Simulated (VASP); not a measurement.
Crystal: Be.

```
Be
1.0
     2.26460    0.00000    0.00000
    -1.13230    1.96120    0.00000
     0.00000    0.00000    3.56126
Be
2
Direct
  0.33333 0.66667 0.25000
  0.66667 0.33333 0.75000
```

Base run:

| Quantity | Value |
| --- | --- |
| Program | VASP 6.6.1 |
| Functional | r2SCAN |
| Potentials or basis | VASP PAW PBE potentials, release 64 (Be) |
| Cutoff | 520 eV |
| k mesh | 16 × 16 × 9 |
| Occupations | fermi-dirac, width 1 eV |
| Spin | no spin polarisation |

Its results: band gap on the k mesh zero (bands 2 and 3 overlap by 1.70 eV); pressure 5.8 GPa.

Question: The run is repeated on the same cell with these changes: occupations from fermi-dirac, width 1 eV to methfessel-paxton, width 0.2 eV. What comes out?

Answer: Band gap on the k mesh zero (bands 2 and 3 overlap by 1.70 eV); pressure 0.2 GPa.

Caveats: the PAW data sets were made with another functional, which shifts forces and pressure a little; the cell stands under pressure (at least some runs); so wide a smearing shifts energies and pressures (at least some runs).

Of two timed runs behind this (r2SCAN single point; inputs of 2 atoms), the shorter needed 26 s of wall time and the longer 64 s, on one MPI rank of Intel Xeon 8481C or Intel Xeon Platinum 8488C (Sapphire Rapids). Launch command: `mpirun -np 1 vasp_std > vasp.out`. The hosts were shared with other jobs.
